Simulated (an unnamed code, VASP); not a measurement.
This is a calculation of Mg3Te for VASP 6.6.1.

Contents of POSCAR:

```
Mg3Te
1.0
   -2.1675127022      2.1675127022      5.3520023928
    2.1675127022     -2.1675127022      5.3520023928
    2.1675127022      2.1675127022     -5.3520023928
Te Mg
1 3
Direct
    0.0000000000      0.0000000000      0.0000000000
    0.2500000000      0.7500000000      0.5000000000
    0.7500000000      0.2500000000      0.5000000000
    0.5000000000      0.5000000000      0.0000000000
```

Contents of INCAR.step1:

```
SYSTEM = Mg3Te
  PREC = Accurate
  ENCUT = 520
  ISMEAR = -1
  SIGMA = 0.05
  LREAL = .False.
  LASPH = .True.
  NELM = 80
  NBANDS = 14
  GGA = PE
  ALGO = Normal
  EDIFF = 1E-4
  LWAVE = .True.
  LCHARG = .False.
```

INCAR.step2

```
SYSTEM = Mg3Te
  PREC = Accurate
  ENCUT = 520
  EDIFF = 1E-7
  ISMEAR = -1
  SIGMA = 0.05
  LREAL = .False.
  LASPH = .True.
  NELM = 80
  ALGO = Normal
  ISIF = 2
  LWAVE = .False.
  LCHARG = .True.
  METAGGA = R2SCAN
  LMIXTAU = .True.
  LELF = .True.
  LVHAR = .True.
  NBANDS = 14
  ISTART = 1
```

The input KPOINTS:

```
Automatic mesh
0
Gamma
  9 9 9
  0 0 0
```

Potentials or basis: VASP PAW PBE potentials, release 64 (Te, Mg).

Run with:

```console
$ cat potpaw_PBE.64/Te/POTCAR potpaw_PBE.64/Mg/POTCAR > POTCAR
$ cp INCAR.step1 INCAR
$ mpirun -np 1 vasp_std > vasp.out
$ cp INCAR.step2 INCAR
$ mpirun -np 1 vasp_std > vasp.out
```

Q: Set up the same calculation for the unnamed code. Potentials there: unnamed-code PAW.

A: As run (the cutoff follows the program's own potentials):

input.yaml

```yaml
crystal:
  lattice:
    - [-2.1675127022, 2.1675127022, 5.3520023928]
    - [2.1675127022, -2.1675127022, 5.3520023928]
    - [2.1675127022, 2.1675127022, -5.3520023928]
  atoms:
    - { symbol: Te, position: [0.0, 0.0, 0.0] }
    - { symbol: Mg, position: [0.25, 0.75, 0.5] }
    - { symbol: Mg, position: [0.75, 0.25, 0.5] }
    - { symbol: Mg, position: [0.5, 0.5, 0.0] }
hamiltonian:
  xc: r2scan
  pseudopotentials: { kind: paw }
kpoints:
  mp_grid: { grid: [9, 9, 9] }
scf:
  occupations: { method: fermi_dirac, width: 0.05 }
output:
  forces: true
  stress: true
  eigenvalues: true
```

Potentials or basis: unnamed-code PAW.

The run is started by

```bash
$ dft run input.yaml --threads 2 --pin off --max-ram 5632MiB --backend cpu --events-out ev --progress --plain --runs-dir out
```

Both were run:

|  | VASP | unnamed code | unnamed code less VASP |
| --- | --- | --- | --- |
| gap on the k mesh at the Fermi level (eV) | none | none | - |
| pressure (GPa) | -2.3 | -2.1 | +0.17 |
| traceless stress, the component that is largest in VASP (GPa) | 0.65 | 0.64 | -0.007 |

VASP's potentials were made for PBE, not for r2SCAN. A gap of «none» marks a metal or a gap that the smearing closes. With one functional, cell and mesh, what is left measures potentials, basis and numerics. VASP's potentials hold 12 valence electrons a cell and the unnamed code's 46, so a difference there can come from the potentials and not from the codes.

Neither program's run includes spin-orbit coupling.

Cost of the runs:

|  | VASP | unnamed code |
| --- | --- | --- |
| wall time | not given | 25 s |
| run on | 1 core | 2 threads |
| processor | Intel Xeon 6975P-C (Granite Rapids) | AMD EPYC 7571 |
| launch command | `mpirun -np 1 vasp_std > vasp.out` | `dft run input.yaml --threads 2 --pin off --max-ram 5632MiB --backend cpu --events-out ev --progress --plain --runs-dir out` |

Each time is that of a single run on a host shared with other jobs, which can slow it. A time includes anything else that the run computed. The unnamed code was a development build. These times show the scale of the cost.
